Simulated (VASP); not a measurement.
A run of VASP 6.6.1:

File INCAR:

```
SYSTEM = RbCrBr3
ALGO = Normal
EDIFF = 1E-7
EDIFFG = -0.01
ENCUT = 600
GGA = PE
IBRION = 2
ISIF = 3
ISMEAR = 0
ISPIN = 2
ISYM = 0
KPAR = 4
LASPH = .True.
LCHARG = .False.
LDAU = .True.
LDAUJ = 0 0 0
LDAUL = 2 -1 -1
LDAUPRINT = 1
LDAUTYPE = 2
LDAUU = 5.2 0 0
LMAXMIX = 4
LORBIT = 11
LREAL = .False.
LWAVE = .False.
MAGMOM = 4 0 0 0 0
NELM = 150
NSW = 100
PREC = Accurate
SIGMA = 0.0592
```

File KPOINTS:

```
k-points
0
Gamma
  5 5 5
  0 0 0
```

File POSCAR:

```
RbCrBr3
1.0
    5.4928092800      0.0000000000      0.0000000000
    0.0000000000      5.4928092800      0.0000000000
    0.0000000000      0.0000000000      5.4928092800
Cr Br Rb
1 3 1
Direct
    0.0000000000      0.0000000000      0.0000000000
    0.5000000000      0.0000000000      0.0000000000
    0.0000000000      0.5000000000      0.0000000000
    0.0000000000      0.0000000000      0.5000000000
    0.5000000000      0.5000000000      0.5000000000
```

Potentials or basis: VASP PAW PBE potentials, release 64 (Cr_pv, Br, Rb_sv).

The run is started by

```sh
$ cat potpaw_PBE.64/Cr_pv/POTCAR potpaw_PBE.64/Br/POTCAR potpaw_PBE.64/Rb_sv/POTCAR > POTCAR
$ mpirun -np 4 vasp_std > vasp.out
```

Hardware: 4 MPI ranks on AMD EPYC 7R43 64-Core Processor (Zen 3) (shared host).

Question: How long does it take, and how much memory?

Answer: Run time: 11 min on 4 MPI ranks on AMD EPYC 7R43 64-Core Processor (Zen 3), on a shared host, peak memory 0.81 GiB a rank. Counts: scf iterations 48, k points 63, ion steps 3.
